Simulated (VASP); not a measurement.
ScBiF6, 8 atoms in the cell. The typed cell holds 8 atoms: a = 6.020 Å, b = 6.020 Å, c = 6.036 Å, α = 60.02°, β = 90.01°, γ = 60.03°. 

| Item | Value |
| --- | --- |
| Program | VASP 6.6.1 |
| Task | single point |
| Functional | PBEsol |
| Potentials or basis | VASP PAW PBE potentials, release 64 (Sc_sv, Bi_d, F) |
| Cutoff | 600 eV |
| k mesh | 4 × 4 × 4 |
| Occupations | fermi-dirac, width 0.05 eV |
| Spin | no spin polarisation |
| Dipole correction | no |
| Further INCAR settings | ALGO = Normal; EDIFF = 1e-06; NBANDS = 44 |

Potentials or basis: VASP PAW PBE potentials, release 64 (Sc_sv, Bi_d, F).

Command:

```bash
$ cat potpaw_PBE.64/Sc_sv/POTCAR potpaw_PBE.64/Bi_d/POTCAR potpaw_PBE.64/F/POTCAR > POTCAR
$ mpirun -np 1 vasp_std > vasp.out
```

Hardware: 1 thread of Intel(R) Xeon(R) Processor (Emerald Rapids) (shared host).

Q: Estimate the wall time of this run.

A: Wall time 5.2 min on 1 thread of Intel(R) Xeon(R) Processor (Emerald Rapids), with other jobs on the host, peak memory 0.48 GiB. Counts: scf iterations 14, k points 36.
